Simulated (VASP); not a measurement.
# BC7 (Pmm2) in VASP: single point with PBE

Aim: the single point of BC7 with PBE.

Everything below comes from runs of VASP 6.6.1. Logs are shortened: lines on timing, memory, paths and dates and some standing lists are left out, and cuts for length are marked.

## Step 1: The cell of the first run

Symmetry: Pmm2, No. 25, orthorhombic system. The conventional cell has a = 3.743 Å, b = 4.758 Å, c = 3.345 Å, α = 90.00°, β = 90.00°, γ = 90.00°. Within 2.2 Å of B (site symmetry mm2) lie 6 C at 1.64 to 1.97 Å. C (site symmetry m) has 3 C at 1.46 to 1.54 Å and 1 B at 1.64 Å within 1.9 Å. Within 2.2 Å of C (site symmetry mm2) lie 4 C at 1.65 Å. C (site symmetry 1) has 3 C at 1.38 to 1.65 Å within 1.8 Å.

The cell was generated, and may not be a known phase.

## Step 2: Single point, PBE

Input file INCAR:

```
PREC = Accurate ; ENCUT = 600
EDIFF = 1E-6 ; ISMEAR = 0
SIGMA = 0.2 ; LREAL = F
LASPH = T ; NELM = 120
ALGO = Normal ; ISIF = 2
LWAVE = F ; LCHARG = F
GGA = PE ; NBANDS = 26
GGA_COMPAT = F
```

Input file KPOINTS:

```
regular mesh
0
Gamma
  3 3 5
```

Input file POSCAR:

```
BC7
1.0
    4.7578851094      0.0000000000      0.0000000000
    0.0000000000      3.7426312918      0.0000000000
    0.0000000000      0.0000000000      3.3454723694
B C
1 7
Direct
    0.0000000000      0.0000000000      0.4086256336
    0.0000000000      0.3055147337      0.7617280284
    0.0000000000      0.6944852663      0.7617280284
    0.5000000000      0.5000000000      1.0360419009
    0.7401723954      0.1848522057     -0.0009938729
    0.2598276046      0.8151477943     -0.0009938729
    0.2598276046      0.1848522057     -0.0009938729
    0.7401723954      0.8151477943     -0.0009938729
```

Potentials or basis: VASP PAW PBE potentials, release 64 (B, C).

Run with:

```sh
$ cat potpaw_PBE.64/B/POTCAR potpaw_PBE.64/C/POTCAR > POTCAR
$ mpirun -np 1 vasp_std > vasp.out
```

OUTCAR:

```text
PREC = Accurate
   ENCUT = 600
   EDIFF = 1E-6
   ISMEAR = 0
   LREAL = F
   LASPH = T
   NELM = 120
   ISIF = 2
   GGA = PE

 ion  position               nearest neighbor table
   1  0.000  0.000  0.409-   2 1.64   3 1.64   5 1.97   6 1.97   7 1.97   8 1.97
   2  0.000  0.306  0.762-   3 1.46   5 1.54   7 1.54   1 1.64
   3  0.000  0.694  0.762-   2 1.46   6 1.54   8 1.54   1 1.64
   4  0.500  0.500  0.036-   5 1.65   6 1.65   7 1.65   8 1.65
   5  0.740  0.185  0.999-   8 1.38   2 1.54   4 1.65   1 1.97
   6  0.260  0.815  0.999-   7 1.38   3 1.54   4 1.65   1 1.97
   7  0.260  0.185  0.999-   6 1.38   2 1.54   4 1.65   1 1.97
   8  0.740  0.815  0.999-   5 1.38   3 1.54   4 1.65   1 1.97

  LATTYP: Found a simple orthorhombic cell.
 ALAT       =     3.3454723694
 B/A-ratio  =     1.1187153497
 C/A-ratio  =     1.4221863414

  Lattice vectors:

 A1 = (   0.0000000000,   0.0000000000,  -3.3454723694)
 A2 = (   0.0000000000,   3.7426312918,   0.0000000000)
 A3 = (   4.7578851094,   0.0000000000,   0.0000000000)

Analysis of symmetry for initial positions (statically):
=====================================================================
 Subroutine PRICEL returns:
 Original cell was already a primitive cell.

 Routine SETGRP: Setting up the symmetry group for a
 simple orthorhombic supercell.

 Subroutine GETGRP returns: Found  4 space group operations
 (whereof  4 operations were pure point group operations)
 out of a pool of  8 trial point group operations.

The static configuration has the point symmetry C_2v.

Analysis of symmetry for dynamics (positions and initial velocities):
=====================================================================
 Subroutine PRICEL returns:
 Original cell was already a primitive cell.

 Routine SETGRP: Setting up the symmetry group for a
 simple orthorhombic supercell.

 Subroutine GETGRP returns: Found  4 space group operations
 (whereof  4 operations were pure point group operations)
 out of a pool of  8 trial point group operations.

The dynamic configuration has the point symmetry C_2v.

 Subroutine INISYM returns: Found  4 space group operations
 (whereof  4 operations are pure point group operations),
 and found     1 'primitive' translations

----------------------------------------------------------------------------------------

[... 95 lines left out ...]
   IBRION =     -1    ionic relax: 0-MD 1-quasi-New 2-CG
   NFREE  =      0    steps in history (QN), initial steepest desc. (CG)
   ISIF   =      2    stress and relaxation
   ISYM   =      2    0-nonsym 1-usesym 2-fastsym
   POTIM  = 0.5000    time-step for ionic-motion
   TEBEG  =    0.0;   TEEND  =   0.0 temperature during run
   PSTRESS=    0.0 pullay stress
   NELECT =      31.0000    total number of electrons
   NUPDOWN=      -1.0000    fix difference up-down
   EMIN   =  10.00;   EMAX   =-10.00  energy-range for DOS
   EFERMI =   0.00;   METHOD = LEGACY
   ISMEAR =     0;   SIGMA  =   0.20  broadening in eV -4-tet -1-fermi 0-gaus
   EFERMI_NEDOS =   21; number of points for ismear=-14 and -15
   IALGO  =     38    algorithm
   IMIX   =      4    mixing-type and parameters
     AMIX     =   0.40;   BMIX     =  1.00
     AMIX_MAG =   1.60;   BMIX_MAG =  1.00
  volume/ion in A,a.u.               =       7.45        50.25
  Fermi-wavevector in a.u.,A,eV,Ry     =   1.316778  2.488350 23.591202  1.733904
  Thomas-Fermi vector in A             =   2.446866
   LORBIT       =      0    0 simple, 1 ext, 2 COOP (PROOUT), +10 PAW based schemes
   GGA     = PE    functional components
   LHFCALC =     F    Hartree Fock is set to
   AEXX    =    0.0000 exact exchange contribution
   IVDW    =     0    specifies the selected vdW correction
   LEPSILON=     F    determine dielectric tensor
   LRPA    =     F    only Hartree local field effects (RPA)
 non-spin polarized calculation
 Gauss-broadening in eV      SIGMA  =   0.20
  energy-cutoff  :      600.00
  volume of cell :       59.57
 maximum number of plane-waves:      2019
 NGX is ok and might be reduce to    40

 number of electron      31.0000001 magnetization

 Free energy of the ion-electron system (eV)
  ---------------------------------------------------
  ext. energy  EPLUGINS =         0.00000000
  ---------------------------------------------------
  free energy    TOTEN  =       -61.23315526 eV

  energy without entropy =      -61.20514000  energy(sigma->0) =      -61.21914763

 E-fermi :   6.7016     XC(G=0): -11.5135

 val. band max:        6.5938436868   @ k =   0.3333   0.3333   0.4000
 cond. band min:       6.8513852001   @ k =   0.3333   0.0000   0.2000
 fundamental gap:      0.2575415134
 Fermi energy:         6.7015907154

 k-point     1 :       0.0000    0.0000    0.0000
  band No.  band energies     occupation
      1     -13.8252      2.00000
      2      -8.9990      2.00000
      3      -7.9135      2.00000
      4      -6.3274      2.00000
      5      -5.5910      2.00000
      6      -2.2121      2.00000
[... 337 lines left out ...]
     25      16.8745      0.00000
     26      17.0689      0.00000

------------------------ aborting loop because EDIFF is reached ----------------------------------------

  FORCE on cell =-STRESS in cart. coord.  units (eV):
  Direction    XX          YY          ZZ          XY          YZ          ZX
  --------------------------------------------------------------------------------------
  -------------------------------------------------------------------------------------
  Total       -0.2779004      0.0140650     -0.2120145      0.0000000      0.0000000      0.0000000
  in kB       -7.4739688      0.3782687     -5.7020060      0.0000000      0.0000000      0.0000000
  external PRESSURE =      -4.2659020 kB  Pullay stress =       0.0000000 kB

 VOLUME and BASIS-vectors are now :
 -----------------------------------------------------------------------------
  energy-cutoff  :      600.00
  volume of cell :       59.57
      direct lattice vectors                 reciprocal lattice vectors
     4.757885109  0.000000000  0.000000000     0.210177416  0.000000000  0.000000000
     0.000000000  3.742631292  0.000000000     0.000000000  0.267191695  0.000000000
     0.000000000  0.000000000  3.345472369     0.000000000  0.000000000  0.298911451

 POSITION                                       TOTAL-FORCE (eV/Angst)
 -----------------------------------------------------------------------------------
      0.00000      0.00000      1.36705         0.000000      0.000000     -0.003658
      0.00000      1.14343      2.54834         0.000000     -0.000549     -0.024719
      0.00000      2.59920      2.54834         0.000000      0.000549     -0.024719
      2.37894      1.87132      0.12058         0.000000      0.000000      0.001608
      3.52166      0.69183      3.34215        -0.030477      0.079066      0.012872
      1.23623      3.05080      3.34215         0.030477     -0.079066      0.012872
      1.23623      0.69183      3.34215         0.030477      0.079066      0.012872
      3.52166      3.05080      3.34215        -0.030477     -0.079066      0.012872
 -----------------------------------------------------------------------------------
    total drift:                               -0.000000     -0.000000     -0.000255

  FREE ENERGIE OF THE ION-ELECTRON SYSTEM (eV)
  ---------------------------------------------------
  free  energy   TOTEN  =       -61.2331552571 eV

  energy  without entropy=      -61.2051400009  energy(sigma->0) =      -61.21914763
```

OSZICAR:

```text
N       E                     dE             d eps       ncg     rms          rms(c)
DAV:   1     0.982899309191E+02    0.98290E+02   -0.17004E+04   624   0.125E+03
DAV:   2    -0.567124979965E+02   -0.15500E+03   -0.14303E+03   790   0.246E+02
DAV:   3    -0.641167695296E+02   -0.74043E+01   -0.72958E+01   822   0.482E+01
DAV:   4    -0.642238525020E+02   -0.10708E+00   -0.10684E+00   822   0.627E+00
DAV:   5    -0.642265440288E+02   -0.26915E-02   -0.26904E-02   820   0.935E-01    0.107E+01
DAV:   6    -0.617622454601E+02    0.24643E+01   -0.28705E+00   796   0.104E+01    0.592E+00
DAV:   7    -0.612646063060E+02    0.49764E+00   -0.13019E+00   800   0.638E+00    0.270E+00
DAV:   8    -0.612291025024E+02    0.35504E-01   -0.13578E-01   776   0.217E+00    0.105E+00
DAV:   9    -0.612322365038E+02   -0.31340E-02   -0.16751E-02   768   0.733E-01    0.294E-01
DAV:  10    -0.612329352971E+02   -0.69879E-03   -0.15563E-03   744   0.262E-01    0.662E-02
DAV:  11    -0.612330955716E+02   -0.16027E-03   -0.26499E-04   808   0.103E-01    0.272E-02
DAV:  12    -0.612331462064E+02   -0.50635E-04   -0.46346E-05   772   0.455E-02    0.104E-02
DAV:  13    -0.612331538178E+02   -0.76114E-05   -0.10216E-05   744   0.200E-02    0.464E-03
DAV:  14    -0.612331553385E+02   -0.15207E-05   -0.19703E-06   686   0.851E-03    0.122E-03
DAV:  15    -0.612331552571E+02    0.81424E-07   -0.11095E-07   456   0.214E-03
   1 F= -.61233155E+02 E0= -.61219148E+02  d E =-.280153E-01
```

stdout:

```text
POSCAR found type information on POSCAR B C
 POSCAR found :  2 types and       8 ions
 scaLAPACK will be used
 LDA part: xc-table for (Slater+PW92), standard interpolation
 POSCAR, INCAR and KPOINTS ok, starting setup
 FFT: planning ... GRIDC
 FFT: planning ... GRID_SOFT
 FFT: planning ... GRID
 WAVECAR not read
 entering main loop
```

It took 24 s on 1 thread of Intel Xeon 8481C, shared host; peak memory 0.17 GiB.

Results:

| Quantity | Value |
| --- | --- |
| Free energy | -61.2332 eV |
| Pressure | -0.4 GPa |
| Largest force | 0.086 eV/Å |
| Band gap on the k mesh | zero (an odd number of electrons rules out a gap without spin polarisation) |

Forces on the atoms (eV/Å):
```
B    0.000  0.000 -0.004
C    0.000 -0.001 -0.025
C    0.000  0.001 -0.025
C    0.000  0.000  0.002
C   -0.030  0.079  0.013
C    0.030 -0.079  0.013
C    0.030  0.079  0.013
C   -0.030 -0.079  0.013
```

Stress tensor (GPa, compression positive):
```
-0.75  0.00  0.00
 0.00  0.04  0.00
 0.00  0.00 -0.57
```

Caveat: the k points lie up to 0.56 Å⁻¹ apart, too coarse for converged energies and pressures of a metal; an odd number of electrons without spin polarisation forces a metal; a magnetic or distorted state may lie lower.

The gap in the log of VASP goes by the Fermi energy; the results here count the filled bands.